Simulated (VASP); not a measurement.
Set up this calculation in VASP 6.6.1, as the native input.

```
Task                   : single point
Functional             : PBE
Potentials or basis    : VASP PAW PBE potentials, release 64 (Au, Ir, Eu)
Cutoff                 : 690 eV
k mesh                 : 6 × 6 × 3
Occupations            : fermi-dirac, width 0.1 eV
Spin                   : collinear spin, antiferromagnetic start
Starting moments       : [0.0, 0.0, 1.0, -1.0, 1.0, -1.0, 7.0, -7.0] μB
Hubbard terms          : Eu f U = 5.18 eV, Ir d U = 0.83 eV
Dipole correction      : no
Second try             : not_converged
Further INCAR settings : ALGO = All; EDIFF = 1e-06; NBANDS = 60
```

The structure of EuIr2Au lies in POSCAR:

```
EuIr2Au
1.0
    4.0231949700      0.0000000000      0.0000000000
    0.0000000000      4.0231949700      0.0000000000
    0.0000000000      0.0000000000      9.4612198300
Au Ir Eu
2 4 2
Direct
    0.7500000000      0.2500000000      0.0000000000
    0.2500000000      0.7500000000      0.0000000000
    0.2500000000      0.2500000000      0.1694000000
    0.7500000000      0.7500000000      0.8306000000
    0.7500000000      0.2500000000      0.5000000000
    0.2500000000      0.7500000000      0.5000000000
    0.2500000000      0.2500000000      0.7531500000
    0.7500000000      0.7500000000      0.2468500000
```

The input as run:

INCAR

```
SYSTEM = EuIr2Au
PREC     = Accurate       ! precision mode
ENCUT    = 690            ! plane-wave cutoff, eV
EDIFF    = 1E-6           ! SCF threshold, eV
ISMEAR   = -1             ! smearing method
SIGMA    = 0.1            ! smearing width, eV
LREAL    = .False.        ! projectors in reciprocal space
LASPH    = .True.         ! aspherical terms in the spheres
NELM     = 300            ! most SCF steps
ALGO     = All            ! electronic algorithm
ISIF     = 2              ! what is computed and relaxed
LWAVE    = .False.        ! write WAVECAR
LCHARG   = .False.        ! write CHGCAR
ISPIN    = 2              ! spin polarisation
MAGMOM   = 0 0 1 -1 1 -1 7 -7 ! initial moments
LORBIT   = 11             ! projections on sites
LMAXMIX  = 6              ! l up to which the mixer works
LDAU     = .True.         ! DFT+U
LDAUTYPE = 2            
LDAUL    = -1 2 3         ! shell
LDAUU    = 0 0.83 5.18    ! U, eV
LDAUJ    = 0 0 0        
LDAUPRINT= 1            
GGA      = PE             ! functional
NBANDS   = 60             ! bands
GGA_COMPAT= .False.      
ISEARCH  = 1            
KPAR     = 4
```

KPOINTS

```
Automatic mesh
0
Gamma
  6 6 3
  0 0 0
```

Potentials or basis: VASP PAW PBE potentials, release 64 (Au, Ir, Eu).

Run with:

```sh
$ cat potpaw_PBE.64/Au/POTCAR potpaw_PBE.64/Ir/POTCAR potpaw_PBE.64/Eu/POTCAR > POTCAR
$ mpirun -np 4 vasp_std > vasp.out
```

Results of the run:

- Pressure: 11.3 GPa
- Largest force: 4.534 eV/Å
- Band gap on the k mesh: zero (filled and empty bands overlap)
- Net moment: 0.00 μB per cell
- Site moments: Au +0.01, -0.01; Ir +0.15, -0.15, +0.03, -0.03; Eu +6.25, -6.25 μB
- Valence electrons inside the program's atomic spheres: Au 9.98; Ir 8.48, 7.91 (each value once); Eu 14.71

Caveat: the cell stands under pressure; the antiferromagnetic order is the one typed at the start, and another may lie lower; spin-orbit coupling is left out, which moves the levels of the heavy elements; forces of over 1 eV/Å act on the atoms, so gaps and moduli don't describe the material at rest.

Wall time 31 min on 4 MPI ranks on Intel(R) Xeon(R) Platinum 8488C (Sapphire Rapids), on a shared host, peak memory 1.6 GiB a rank.
